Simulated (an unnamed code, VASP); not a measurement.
**As2CO3 in VASP and in the unnamed code**

```
CELL_PARAMETERS angstrom
4.09240 0.00000 0.00000
-2.04620 3.54412 0.00000
0.00000 0.00000 4.40265
ATOMIC_POSITIONS crystal
As 0.66667 0.33333 0.73026
As 0.33333 0.66667 0.26974
C 0.00000 0.00000 0.00000
O 0.00000 0.00000 0.50000
O 0.66667 0.33333 0.32626
O 0.33333 0.66667 0.67374
```

Change from the starting cell: species swapped into the Li3NdSb2 type (P-3m1, No. 164).

Alike in both runs: functional PBE; k mesh 12 × 12 × 8; occupations gaussian, width 0.1 eV; no spin polarisation.

The unnamed code relaxed the structure, and its values are those at the end. VASP's run is a single point on that final structure, the one shown.

|  | VASP | unnamed code |
| --- | --- | --- |
| version | VASP 6.6.1 | unnamed code |
| potentials or method | VASP PAW PBE potentials, release 64 (As, C, O) | scalar-relativistic, plane waves, PAW |
| plane-wave cutoff (eV) | 520 | 420 |
| valence electrons in the cell | 32 | 52 |

|  | VASP | unnamed code | unnamed code less VASP |
| --- | --- | --- | --- |
| gap on the k mesh at the Fermi level (eV) | none | none | - |
| pressure (GPa) | 0.5 | 0.0 | -0.46 |
| rms of the force components (eV/Å) | 0.111 | 0.000 | -0.1108 |

A gap of «none» marks a metal or a gap that the smearing closes. VASP's potentials hold 32 valence electrons a cell and the unnamed code's 52, so a difference there can come from the potentials and not from the codes.

Run times:

- unnamed code: 175 s of wall time on 1 thread of an Arm Neoverse N1, started by `dft run input.yaml --threads 1 --pin off --max-ram 2560MiB --backend cpu --events-out ev --progress --plain --runs-dir out`.

Each time is that of a single run on a host shared with other jobs, which can slow it. The unnamed code's time covers its whole relaxation, of 7 steps. The unnamed code was a development build. These times show the scale of the cost.
